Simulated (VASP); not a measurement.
# Te2Mo (R3m) in VASP: single point with PBEsol

Aim: the single point of Te2Mo with PBEsol.

All numbers are computed with VASP 6.6.1; they aren't measurements. Logs are shortened: lines on timing, memory, paths and dates and some standing lists are left out, and cuts for length are marked.

### 1 The cell of the first run

Symmetry: R3m, No. 160, trigonal system. The conventional cell has a = 3.500 Å, b = 3.500 Å, c = 21.108 Å, α = 90.00°, β = 90.00°, γ = 120.00°. Within 3.6 Å of Mo (site symmetry 3m) lie 6 Te at 2.71 Å and 6 Mo at 3.50 Å. Within 3.7 Å of Te (site symmetry 3m) lie 3 Mo at 2.71 Å and 7 Te at 3.50 to 3.60 Å. Te (site symmetry 3m) has 3 Mo at 2.71 Å and 7 Te at 3.50 to 3.60 Å within 3.7 Å.

### 2 Single point, PBEsol

The input, INCAR:

```
PREC = Accurate ; ENCUT = 520
EDIFF = 1E-6 ; ISMEAR = 0
SIGMA = 0.02 ; LREAL = False
LASPH = True ; NELM = 60
ALGO = Normal ; ISIF = 2
LWAVE = False ; LCHARG = False
GGA = PS ; NBANDS = 20
```

The input, KPOINTS:

```
regular mesh
0
Gamma
  12 12 12
```

The input, POSCAR:

```
Te2Mo
1.0
    1.7499681431      1.0103445785      7.0361387957
   -1.7499681431      1.0103445785      7.0361387957
    0.0000000000     -2.0206891570      7.0361387957
Mo Te
1 2
Direct
    0.9997315478      0.9997315478      0.9997315478
    0.4184839183      0.4184839183      0.4184839183
    0.2477855339      0.2477855339      0.2477855339
```

Potentials or basis: VASP PAW PBE potentials, release 64 (Mo_sv, Te).

The run is started by

```sh
$ cat potpaw_PBE.64/Mo_sv/POTCAR potpaw_PBE.64/Te/POTCAR > POTCAR
$ mpirun -np 1 vasp_std > vasp.out
```

OUTCAR:

```text
PREC = Accurate
   ENCUT = 520
   EDIFF = 1E-6
   ISMEAR = 0
   LREAL = False
   LASPH = True
   NELM = 60
   ISIF = 2
   GGA = PS

 ion  position               nearest neighbor table
   1  1.000  1.000  1.000-   3 2.71   3 2.71   3 2.71   2 2.71   2 2.71   2 2.71
   2  0.418  0.418  0.418-   1 2.71   1 2.71   1 2.71   3 3.60
   3  0.248  0.248  0.248-   1 2.71   1 2.71   1 2.71   2 3.60

  LATTYP: Found a trigonal (rhomboedric) cell.
 ALAT       =     7.3205487377
 COS(alpha) =     0.8857113748

  Lattice vectors:

 A1 = (   1.7499681431,   1.0103445785,   7.0361387957)
 A2 = (  -1.7499681431,   1.0103445785,   7.0361387957)
 A3 = (   0.0000000000,  -2.0206891570,   7.0361387957)

Analysis of symmetry for initial positions (statically):
=====================================================================
 Subroutine PRICEL returns:
 Original cell was already a primitive cell.

 Routine SETGRP: Setting up the symmetry group for a
 trigonal (rhombohedral) supercell.

 Subroutine GETGRP returns: Found  6 space group operations
 (whereof  6 operations were pure point group operations)
 out of a pool of 12 trial point group operations.

The static configuration has the point symmetry C_3v.

Analysis of symmetry for dynamics (positions and initial velocities):
=====================================================================
 Subroutine PRICEL returns:
 Original cell was already a primitive cell.

 Routine SETGRP: Setting up the symmetry group for a
 trigonal (rhombohedral) supercell.

 Subroutine GETGRP returns: Found  6 space group operations
 (whereof  6 operations were pure point group operations)
 out of a pool of 12 trial point group operations.

The dynamic configuration has the point symmetry C_3v.

 Subroutine INISYM returns: Found  6 space group operations
 (whereof  6 operations are pure point group operations),
 and found     1 'primitive' translations

----------------------------------------------------------------------------------------

                                     Primitive cell

  volume of cell :      74.6424

  direct lattice vectors                    reciprocal lattice vectors
     1.749968143  1.010344579  7.036138796     0.285719487  0.164960223  0.047374468
    -1.749968143  1.010344579  7.036138796    -0.285719487  0.164960223  0.047374468
     0.000000000 -2.020689157  7.036138796     0.000000000 -0.329920445  0.047374468

  length of vectors
     7.320548738  7.320548738  7.320548738     0.333304426  0.333304426  0.333304426

  position of ions in fractional coordinates (direct lattice)
     0.999731548  0.999731548  0.999731548
     0.418483918  0.418483918  0.418483918
     0.247785534  0.247785534  0.247785534

  ion indices of the primitive-cell ions
   primitive index   ion index
                 1           1
                 2           2
                 3           3

----------------------------------------------------------------------------------------

 KPOINTS: regular mesh

Automatic generation of k-mesh.
 Grid dimensions read from file:
 generate k-points for:   12   12   12

 Generating k-lattice:

  Cartesian coordinates                     Fractional coordinates (reciprocal lattice)
     0.023809957  0.013746685  0.003947872     0.083333333  0.000000000 -0.000000000
    -0.023809957  0.013746685  0.003947872     0.000000000  0.083333333 -0.000000000
     0.000000000 -0.027493370  0.003947872    -0.000000000 -0.000000000  0.083333333

  Length of vectors
     0.027775369  0.027775369  0.027775369

  Shift w.r.t. Gamma in fractional coordinates (k-lattice)
     0.000000000  0.000000000  0.000000000

 Subroutine IBZKPT returns following result:
 ===========================================

 Found    189 irreducible k-points:

 Following reciprocal coordinates:
            Coordinates               Weight
  0.000000  0.000000  0.000000      1.000000
  0.083333 -0.000000 -0.000000      6.000000
  0.166667 -0.000000 -0.000000      6.000000
  0.250000  0.000000  0.000000      6.000000
  0.333333 -0.000000 -0.000000      6.000000
  0.416667 -0.000000 -0.000000      6.000000
[... 16 lines left out ...]
  0.500000  0.166667 -0.000000     12.000000
 -0.416667  0.166667  0.000000     12.000000
 [... further k-points ...]
   k-points           NKPTS =    189   k-points in BZ     NKDIM =    189   number of bands    NBANDS=     20
   number of dos      NEDOS =    301   number of ions     NIONS =      3
   total plane-waves  NPLWV = 157464
   dimension x,y,z NGX =    54 NGY =   54 NGZ =   54
   dimension x,y,z NGXF=   108 NGYF=  108 NGZF=  108
   ions per type =               1   2
   NGX,Y,Z   is equivalent  to a cutoff of  12.26, 12.26, 12.26 a.u.
   NGXF,Y,Z  is equivalent  to a cutoff of  24.53, 24.53, 24.53 a.u.
 SYSTEM =  unknown system
   PREC   = accura    normal or accurate (medium, high low for compatibility)
   ISTART =      0    job   : 0-new  1-cont  2-samecut
   ICHARG =      2    charge: 1-file 2-atom 10-const
   ISPIN  =      1    spin polarized calculation?
   LNONCOLLINEAR =      F non collinear calculations
   LSORBIT =      F    spin-orbit coupling
   LASPH  =      T    aspherical Exc in radial PAW
   ENCUT  =  520.0 eV  38.22 Ry    6.18 a.u.  13.61 13.61 13.61*2*pi/ulx,y,z
   NELM   =     60;   NELMIN=  2; NELMDL= -5     # of ELM steps
   EDIFF  = 0.1E-05   stopping-criterion for ELM
   LREAL  =      F    real-space projection
   EDIFFG = 0.1E-04   stopping-criterion for IOM
   NSW    =      0    number of steps for IOM
   IBRION =     -1    ionic relax: 0-MD 1-quasi-New 2-CG
   NFREE  =      0    steps in history (QN), initial steepest desc. (CG)
   ISIF   =      2    stress and relaxation
   ISYM   =      2    0-nonsym 1-usesym 2-fastsym
   POTIM  = 0.5000    time-step for ionic-motion
   TEBEG  =    0.0;   TEEND  =   0.0 temperature during run
   PSTRESS=    0.0 pullay stress
   NELECT =      26.0000    total number of electrons
   NUPDOWN=      -1.0000    fix difference up-down
   EMIN   =  10.00;   EMAX   =-10.00  energy-range for DOS
   EFERMI =   0.00;   METHOD = LEGACY
   ISMEAR =     0;   SIGMA  =   0.02  broadening in eV -4-tet -1-fermi 0-gaus
   EFERMI_NEDOS =   21; number of points for ismear=-14 and -15
   IALGO  =     38    algorithm
   IMIX   =      4    mixing-type and parameters
     AMIX     =   0.40;   BMIX     =  1.00
     AMIX_MAG =   1.60;   BMIX_MAG =  1.00
  volume/ion in A,a.u.               =      24.88       167.90
  Fermi-wavevector in a.u.,A,eV,Ry     =   1.151872  2.176722 18.052330  1.326809
  Thomas-Fermi vector in A             =   2.288527
   LORBIT       =      0    0 simple, 1 ext, 2 COOP (PROOUT), +10 PAW based schemes
   GGA     = PS    functional components
   LHFCALC =     F    Hartree Fock is set to
   AEXX    =    0.0000 exact exchange contribution
   IVDW    =     0    specifies the selected vdW correction
   LEPSILON=     F    determine dielectric tensor
   LRPA    =     F    only Hartree local field effects (RPA)
 non-spin polarized calculation
 Gauss-broadening in eV      SIGMA  =   0.02
  energy-cutoff  :      520.00
  volume of cell :       74.64
 maximum number of plane-waves:      2042
   NGX = 27   NGY = 27   NGZ = 27

 number of electron      26.0000000 magnetization

 Free energy of the ion-electron system (eV)
  ---------------------------------------------------
  ext. energy  EPLUGINS =         0.00000000
  ---------------------------------------------------
  free energy    TOTEN  =       -19.68277218 eV

  energy without entropy =      -19.68277218  energy(sigma->0) =      -19.68277218

 E-fermi :   8.2494     XC(G=0): -10.5813

 val. band max:        8.0221006197   @ k =   0.5000   0.5000   0.5000
 cond. band min:       8.8366896245   @ k =  -0.2500   0.1667   0.0000
 fundamental gap:      0.8145890048
 Fermi energy:         8.2493641529

 k-point     1 :       0.0000    0.0000    0.0000
  band No.  band energies     occupation
      1     -52.6511      2.00000
      2     -26.8626      2.00000
      3     -26.7141      2.00000
      4     -26.7141      2.00000
      5      -5.0544      2.00000
      6      -3.7084      2.00000
[... 12 lines left out ...]
     19      15.0955      0.00000
     20      15.7776      0.00000

 k-point     2 :       0.0833   -0.0000   -0.0000
  band No.  band energies     occupation
      1     -52.6504      2.00000
      2     -26.8605      2.00000
      3     -26.7236      2.00000
      4     -26.7163      2.00000
      5      -4.9521      2.00000
      6      -3.6456      2.00000
[... 12 lines left out ...]
     19      15.1722      0.00000
     20      16.2310      0.00000

 k-point     3 :       0.1667   -0.0000   -0.0000
  band No.  band energies     occupation
      1     -52.6484      2.00000
      2     -26.8548      2.00000
      3     -26.7494      2.00000
      4     -26.7223      2.00000
      5      -4.6538      2.00000
      6      -3.4632      2.00000
[... 12 lines left out ...]
     19      15.5723      0.00000
     20      15.8143      0.00000

 k-point     4 :       0.2500    0.0000    0.0000
  band No.  band energies     occupation
      1     -52.6457      2.00000
      2     -26.8469      2.00000
      3     -26.7845      2.00000
      4     -26.7305      2.00000
      5      -4.1893      2.00000
      6      -3.1823      2.00000
[... 12 lines left out ...]
     19      14.7582      0.00000
     20      15.4838      0.00000

 k-point     5 :       0.3333   -0.0000   -0.0000
  band No.  band energies     occupation
      1     -52.6431      2.00000
      2     -26.8390      2.00000
      3     -26.8193      2.00000
      4     -26.7386      2.00000
      5      -3.6237      2.00000
      6      -2.8517      2.00000
[... 12 lines left out ...]
     19      14.2050      0.00000
     20      14.4035      0.00000

 k-point     6 :       0.4167   -0.0000   -0.0000
  band No.  band energies     occupation
      1     -52.6411      2.00000
      2     -26.8446      2.00000
      3     -26.8333      2.00000
      4     -26.7446      2.00000
      5      -3.0957      2.00000
      6      -2.5670      2.00000
[... 12 lines left out ...]
     19      13.6084      0.00000
     20      14.3033      0.00000

 k-point     7 :       0.5000    0.0000    0.0000
  band No.  band energies     occupation
      1     -52.6404      2.00000
      2     -26.8538      2.00000
      3     -26.8312      2.00000
      4     -26.7468      2.00000
      5      -2.8583      2.00000
      6      -2.4539      2.00000
[... 12 lines left out ...]
     19      13.4402      0.00000
     20      14.2796      0.00000
[... 277 lines left out ...]
 k-point    20 :       0.2500    0.1667   -0.0000
  band No.  band energies     occupation
      1     -52.6467      2.00000
      2     -26.8498      2.00000
      3     -26.7700      2.00000
      4     -26.7292      2.00000
      5      -4.3439      2.00000
      6      -3.3326      2.00000
[... 12 lines left out ...]
     19      15.4285      0.00000
     20      15.9904      0.00000

 k-point    21 :       0.3333    0.1667    0.0000
  band No.  band energies     occupation
      1     -52.6444      2.00000
      2     -26.8430      2.00000
      3     -26.7954      2.00000
      4     -26.7411      2.00000
      5      -3.8984      2.00000
      6      -3.0729      2.00000
[... 12 lines left out ...]
     19      15.4350      0.00000
     20      15.9979      0.00000

 k-point    22 :       0.4167    0.1667   -0.0000
  band No.  band energies     occupation
      1     -52.6421      2.00000
      2     -26.8362      2.00000
      3     -26.8194      2.00000
      4     -26.7544      2.00000
      5      -3.3694      2.00000
      6      -2.7615      2.00000
[... 12 lines left out ...]
     19      15.2133      0.00000
     20      16.0006      0.00000

 k-point    23 :       0.5000    0.1667   -0.0000
  band No.  band energies     occupation
      1     -52.6404      2.00000
      2     -26.8364      2.00000
      3     -26.8312      2.00000
      4     -26.7645      2.00000
      5      -2.8952      2.00000
      6      -2.4875      2.00000
[... 12 lines left out ...]
     19      15.1805      0.00000
     20      15.8599      0.00000

 k-point    24 :      -0.4167    0.1667    0.0000
  band No.  band energies     occupation
      1     -52.6397      2.00000
      2     -26.8425      2.00000
      3     -26.8293      2.00000
      4     -26.7683      2.00000
      5      -2.7011      2.00000
      6      -2.3643      2.00000
[... 12 lines left out ...]
     19      15.2105      0.00000
     20      15.7527      0.00000

 [... further k-points ...]

------------------------ aborting loop because EDIFF is reached ----------------------------------------

  FORCE on cell =-STRESS in cart. coord.  units (eV):
  Direction    XX          YY          ZZ          XY          YZ          ZX
  --------------------------------------------------------------------------------------
  -------------------------------------------------------------------------------------
  Total        0.0409922      0.0409922      0.1182115      0.0000000      0.0000000      0.0000000
  in kB        0.8798863      0.8798863      2.5373771      0.0000000      0.0000000      0.0000000
  external PRESSURE =       1.4323833 kB  Pullay stress =       0.0000000 kB

 VOLUME and BASIS-vectors are now :
 -----------------------------------------------------------------------------
  energy-cutoff  :      520.00
  volume of cell :       74.64
      direct lattice vectors                 reciprocal lattice vectors
     1.749968143  1.010344579  7.036138796     0.285719487  0.164960223  0.047374468
    -1.749968143  1.010344579  7.036138796    -0.285719487  0.164960223  0.047374468
     0.000000000 -2.020689157  7.036138796     0.000000000 -0.329920445  0.047374468

 POSITION                                       TOTAL-FORCE (eV/Angst)
 -----------------------------------------------------------------------------------
      0.00000      0.00000     21.10275         0.000000      0.000000      0.000039
      0.00000      0.00000      8.83353         0.000000     -0.000000      0.030016
      0.00000      0.00000      5.23036         0.000000      0.000000     -0.030056
 -----------------------------------------------------------------------------------
    total drift:                               -0.000000      0.000000     -0.000297

  FREE ENERGIE OF THE ION-ELECTRON SYSTEM (eV)
  ---------------------------------------------------
  free  energy   TOTEN  =       -19.6827721756 eV

  energy  without entropy=      -19.6827721756  energy(sigma->0) =      -19.68277218
```

Wall time 21 min (1 thread of AMD EPYC 7R43 (Zen 3), shared host); peak memory 0.53 GiB.

Results:

```yaml
Free_energy: -19.6828 eV
Pressure: 0.1 GPa
Largest_force: 0.030 eV/Å
Band_gap_on_the_k_mesh: 0.81 eV (least direct gap 1.17 eV)
```

Forces on the atoms (eV/Å):
```
Mo   0.000  0.000  0.000
Te   0.000  0.000  0.030
Te   0.000  0.000 -0.030
```

Stress tensor (GPa, compression positive):
```
0.09 0.00 0.00
0.00 0.09 0.00
0.00 0.00 0.25
```

Caveat: the PAW data sets were made with another functional, which shifts forces and pressure a little; spin-orbit coupling is left out, which moves the levels of the heavy elements.
